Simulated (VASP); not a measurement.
**BeTe3: single point with PBE**

The system is BeTe3.

```xyz
8
Lattice="8.4415 0.0000 0.0000 -4.2207 7.3105 0.0000 0.0000 0.0000 3.5699" Properties=species:S:1:pos:R:3 pbc="T T T"
Be    0.0000    4.8737    2.6774
Be    4.2207    2.4368    0.8925
Te    0.0000    2.9721    0.8925
Te    1.6468    5.8245    0.8925
Te   -1.6468    5.8245    0.8925
Te    4.2207    4.3384    2.6774
Te    2.5739    1.4861    2.6774
Te    5.8676    1.4861    2.6774
```

The cell was generated, and may not be a known phase.

```yaml
Program: VASP 6.6.1
Task: single point
Functional: PBE
Potentials_or_basis: VASP PAW PBE potentials, release 64 (Be, Te)
Cutoff: 520 eV
k_mesh: 6 × 6 × 10
Occupations: gaussian, width 0.1 eV
Spin: no spin polarisation
Dipole_correction: no
Further_INCAR_settings: ALGO = Normal; EDIFF = 1e-06; NBANDS = 30
```

```
Pressure               : 0.0 GPa
Largest force          : 0.008 eV/Å
Band gap on the k mesh : zero (bands 20 and 21 overlap by 1.24 eV)
```

Forces on the atoms (eV/Å):
```
Be   0.000  0.000  0.000
Be   0.000  0.000  0.000
Te   0.000 -0.008  0.000
Te   0.007  0.004  0.000
Te  -0.007  0.004  0.000
Te   0.000  0.008  0.000
Te  -0.007 -0.004  0.000
Te   0.007 -0.004  0.000
```

Levels at points of the mesh, in eV from the Fermi level:
```tsv
k point	band 16	band 17	band 18	band 19	band 20	band 21	band 22	band 23	band 24	band 25
(0.00, 0.00, 0.00)	-1.14	-0.68	0.46	0.46	0.72	0.72	1.19	1.19	2.40	2.84
(0.50, 0.00, 0.00)	-1.11	-0.12	0.22	0.36	0.60	0.90	1.35	1.50	1.67	3.27
(0.00, 0.00, 0.50)	-1.39	-1.39	-1.39	-0.41	-0.41	0.20	0.20	0.20	0.20	2.36
(0.50, 0.00, 0.50)	-2.48	-2.06	-2.06	-0.29	-0.29	-0.14	-0.14	0.52	0.52	2.81
```

Wall time 2.1 min on 1 thread of Intel(R) Xeon(R) 6975P-C (Granite Rapids), on a shared host, peak memory 0.44 GiB.

Caveat: spin-orbit coupling is left out, which moves the levels of the heavy elements.
